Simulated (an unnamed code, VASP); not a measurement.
**WC: VASP beside the unnamed code**

```
CELL_PARAMETERS angstrom
2.86334 0.00000 0.00000
-1.43167 2.53033 0.00000
0.00000 0.00000 2.84708
ATOMIC_POSITIONS crystal
W 0.00000 0.00000 0.00000
C 0.66667 0.33333 0.50000
```

Change from the starting cell: strain -0.0200 x Voigt [1, 0, 0, 0, 0, 0], atoms carried along.

Alike in both runs: task single point; functional PBE; k mesh 24 × 24 × 22; occupations gaussian, width 0.15 eV; no spin polarisation.

|  | VASP | unnamed code |
| --- | --- | --- |
| version | VASP 6.6.1 | unnamed code |
| potentials or method | VASP PAW PBE potentials, release 64 (W_sv, C) | scalar-relativistic, plane waves, PAW |
| plane-wave cutoff (eV) | 520 | 420 |
| valence electrons in the cell | 18 | 18 |

|  | VASP | unnamed code | unnamed code less VASP |
| --- | --- | --- | --- |
| gap on the k mesh at the Fermi level (eV) | none | none | - |
| pressure (GPa) | 9.0 | 7.9 | -1.15 |
| traceless stress, the component that is largest in VASP (GPa) | 7.55 | 7.62 | +0.070 |
| rms of the force components (eV/Å) | 0.064 | 0.062 | -0.0013 |

Atom by atom the forces differ by 0.001 eV/Å (rms over components). A gap of «none» marks a metal or a gap that the smearing closes. With one functional, cell and mesh, what is left measures potentials, basis and numerics.

Neither program's run includes spin-orbit coupling.

How long it took:

|  | VASP | unnamed code |
| --- | --- | --- |
| wall time | not given | 51 s |
| run on | 1 core | 1 thread |
| processor | Intel Xeon Platinum 8488C (Sapphire Rapids) | Arm Neoverse V1 |
| launch command | `mpirun -np 1 vasp_std > vasp.out` | `dft run input.yaml --threads 1 --pin off --max-ram 2560MiB --backend cpu --events-out ev --progress --plain --runs-dir out` |

Each time is that of a single run on a host shared with other jobs, which can slow it. A run may also have computed things that aren't shown. The unnamed code was a development build. These times show the scale of the cost.
